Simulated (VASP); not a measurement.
Wanted: the native input for a VASP 6.6.1 run.

```
Task                   : relaxation of shape and atoms at fixed volume
Functional             : r2SCAN
Potentials or basis    : VASP PAW PBE potentials, release 64 (Se)
Cutoff                 : 600 eV
k mesh                 : 6 × 6 × 6
Occupations            : gaussian, width 0.02 eV
Spin                   : no spin polarisation
Dipole correction      : no
Further INCAR settings : ALGO = Normal; EDIFF = 1e-06; IBRION = 2; EDIFFG = -0.01; NSW = 50; ISIF = 4
```

The system is Se.

```
Se
1.0
     4.38352    0.00000    0.00000
    -2.19176    3.79624    0.00000
     0.00000    0.00000    4.94387
Se
3
Direct
  0.22117 0.00000 0.16667
  0.00000 0.22117 0.83333
  0.77883 0.77883 0.50000
```

One way to write it, as run:

POSCAR

```
Se
1.0
    4.3835205602      0.0000000000      0.0000000000
   -2.1917602801      3.7962401631      0.0000000000
    0.0000000000      0.0000000000      4.9438706959
Se
3
Direct
    0.2211693963      0.0000000000      0.1666666667
    0.0000000000      0.2211693963      0.8333333333
    0.7788306037      0.7788306037      0.5000000000
```

INCAR.step1

```
ALGO     = Normal         # electronic algorithm
EDIFF    = 1E-4           # SCF threshold, eV
ENCUT    = 600            # plane-wave cutoff, eV
GGA      = PE             # functional
ISMEAR   = 0              # smearing method
LASPH    = T              # aspherical terms in the spheres
LCHARG   = F              # write CHGCAR
LREAL    = F              # projectors in reciprocal space
LWAVE    = T              # write WAVECAR
NELM     = 100            # most SCF steps
PREC     = Accurate       # precision mode
SIGMA    = 0.02           # smearing width, eV
```

INCAR.step2

```
ALGO     = Normal         # electronic algorithm
EDIFF    = 1E-6           # SCF threshold, eV
EDIFFG   = -0.01          # ionic threshold
ENCUT    = 600            # plane-wave cutoff, eV
IBRION   = 2              # ionic algorithm
ISIF     = 4              # what is computed and relaxed
ISMEAR   = 0              # smearing method
ISTART   = 1            
LASPH    = T              # aspherical terms in the spheres
LCHARG   = F              # write CHGCAR
LMIXTAU  = T            
LREAL    = F              # projectors in reciprocal space
LWAVE    = F              # write WAVECAR
METAGGA  = R2SCAN         # meta-GGA
NELM     = 100            # most SCF steps
NSW      = 50             # ionic steps
PREC     = Accurate       # precision mode
SIGMA    = 0.02           # smearing width, eV
```

KPOINTS

```
k-points
0
Gamma
  6 6 6
```

Potentials or basis: VASP PAW PBE potentials, release 64 (Se).

Launch:

```console
$ cat potpaw_PBE.64/Se/POTCAR > POTCAR
$ cp INCAR.step1 INCAR
$ mpirun -np 1 vasp_std > vasp.out
$ cp INCAR.step2 INCAR
$ mpirun -np 1 vasp_std > vasp.out
```

It gave:

```yaml
Energy_gained_by_relaxing: 4.1 meV/atom
Ionic_steps: 6
Pressure_after_relaxing: 0.7 GPa
Largest_force_after_relaxing: 0.006 eV/Å
Band_gap_on_the_k_mesh: 1.15 eV (least direct gap 1.36 eV)
```

Caveat: the PAW data sets were made with another functional, which shifts forces and pressure a little.

Wall time 11 min on 1 thread of Intel(R) Xeon(R) Platinum 8259CL CPU @ 2.50GHz (Skylake/Cascade Lake), with other jobs on the host, peak memory 0.25 GiB.
